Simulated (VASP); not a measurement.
Write the native input for VASP 6.6.1 that does the following.

| Quantity | Value |
| --- | --- |
| Task | relaxation of the atoms |
| Functional | PBE |
| Potentials or basis | VASP PAW PBE potentials, release 64 (Al, N) |
| Cutoff | 520 eV |
| k mesh | 3 × 3 × 1 |
| Occupations | gaussian, width 0.05 eV |
| Spin | no spin polarisation |
| Dipole correction | yes |
| Atoms held fixed (from 0) | [0, 1, 2, 3, 4, 5, 12, 13, 14, 15, 16, 17] |
| Further INCAR settings | LREAL = Auto; ALGO = Normal; EDIFF = 1e-06; IBRION = 2; EDIFFG = -0.03; NSW = 90 |

The structure of AlN lies in POSCAR:

```
AlN
1.0
    6.2604791250      0.0000000000      0.0000000000
    0.0000000000      5.0179796543      0.0000000000
    0.0000000000      0.0000000000     22.3253562891
Al N
12 12
Selective dynamics
Direct
    0.5000000000      0.9982712825      0.3583369464  F F F
    0.0000000000      0.9982712825      0.3583369464  F F F
    0.7500000000      0.4982712825      0.3988121046  F F F
    0.2500000000      0.4982712825      0.3988121046  F F F
    0.7500000000      0.9982712825      0.4797624209  F F F
    0.2500000000      0.9982712825      0.4797624209  F F F
    0.0000000000      0.4982712825      0.5202375791  T T T
    0.5000000000      0.4982712825      0.5202375791  T T T
    0.0000000000      0.9982712825      0.6011878954  T T T
    0.5000000000      0.9982712825      0.6011878954  T T T
    0.2500000000      0.4982712825      0.6416630536  T T T
    0.7500000000      0.4982712825      0.6416630536  T T T
    0.5000000000      0.6167287175      0.3583369464  F F F
    0.0000000000      0.6167287175      0.3583369464  F F F
    0.7500000000      0.1167287175      0.3988121046  F F F
    0.2500000000      0.1167287175      0.3988121046  F F F
    0.7500000000      0.6167287175      0.4797624209  F F F
    0.2500000000      0.6167287175      0.4797624209  F F F
    0.0000000000      0.1167287175      0.5202375791  T T T
    0.5000000000      0.1167287175      0.5202375791  T T T
    0.0000000000      0.6167287175      0.6011878954  T T T
    0.5000000000      0.6167287175      0.6011878954  T T T
    0.2500000000      0.1167287175      0.6416630536  T T T
    0.7500000000      0.1167287175      0.6416630536  T T T
```

The input as run:

INCAR

```
ALGO     = Normal         # electronic algorithm
DIPOL    = 0.5 0.5 0.500
EDIFF    = 1E-6           # SCF threshold, eV
EDIFFG   = -0.03          # ionic threshold
ENCUT    = 520            # plane-wave cutoff, eV
GGA      = PE             # functional
IBRION   = 2              # ionic algorithm
IDIPOL   = 3            
ISIF     = 2              # what is computed and relaxed
ISMEAR   = 0              # smearing method
KPAR     = 2            
LASPH    = T              # aspherical terms in the spheres
LCHARG   = F              # write CHGCAR
LDIPOL   = T            
LREAL    = Auto         
LWAVE    = F              # write WAVECAR
NCORE    = 2            
NELM     = 60             # most SCF steps
NSW      = 90             # ionic steps
PREC     = Accurate       # precision mode
SIGMA    = 0.05           # smearing width, eV
```

KPOINTS

```
k-points
0
Gamma
  3 3 1
```

Potentials or basis: VASP PAW PBE potentials, release 64 (Al, N).

The run is started by

```bash
$ cat potpaw_PBE.64/Al/POTCAR potpaw_PBE.64/N/POTCAR > POTCAR
$ mpirun -np 4 vasp_std > vasp.out
```

It gave:

The energy gained by relaxing is 44.8 meV/atom and the ionic steps are 18. The band gap on the k mesh is 1.46 eV.

Wall time 22 min on 4 MPI ranks on Oxide Virtual Turin-like Processor, on a shared host, peak memory 0.45 GiB a rank.
